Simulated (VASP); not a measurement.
Here is a VASP 6.6.1 calculation.

File INCAR:

```
ALGO = Normal
DIPOL = 0.5 0.5 0.650
EDIFF = 1E-6
ENCUT = 400
GGA = PS
GGA_COMPAT = F
IDIPOL = 3
ISIF = 2
ISMEAR = 0
IVDW = 13
LASPH = T
LCHARG = F
LDIPOL = T
LREAL = F
LWAVE = F
NBANDS = 20
NELM = 120
NELMDL = -8
PREC = Accurate
SIGMA = 0.04
```

KPOINTS

```
k-points
0
Gamma
  12 12 1
```

POSCAR

```
MoS2
1.0
    3.1250602447      0.0000000000      0.0000000000
   -1.5625301224      2.7063815603      0.0000000000
    0.0000000000      0.0000000000     25.1105868190
S Mo
2 1
Direct
    0.3333333333      0.6666666667      0.5867992281
    0.3333333333      0.6666666667      0.7126206688
    1.0000000000      0.0000000000      0.6506577562
```

Potentials or basis: VASP PAW PBE potentials, release 64 (S, Mo_sv).

Launch:

```console
$ cat potpaw_PBE.64/S/POTCAR potpaw_PBE.64/Mo_sv/POTCAR > POTCAR
$ mpirun -np 1 vasp_std > vasp.out
```

(1) What does it give for the largest force?

(2) What does it give for the dispersion energy per atom?

Answers

(1) 0.727 eV/Å.

(2) -0.171 eV.

Caveat: the PAW data sets were made with another functional, which shifts forces and pressure a little.

Cost: the PBEsol+D4 single point behind this (3 atoms in its input) took 2.4 min (wall time) on one MPI rank of Intel Xeon 8259CL. The host was shared, so the time is rough.
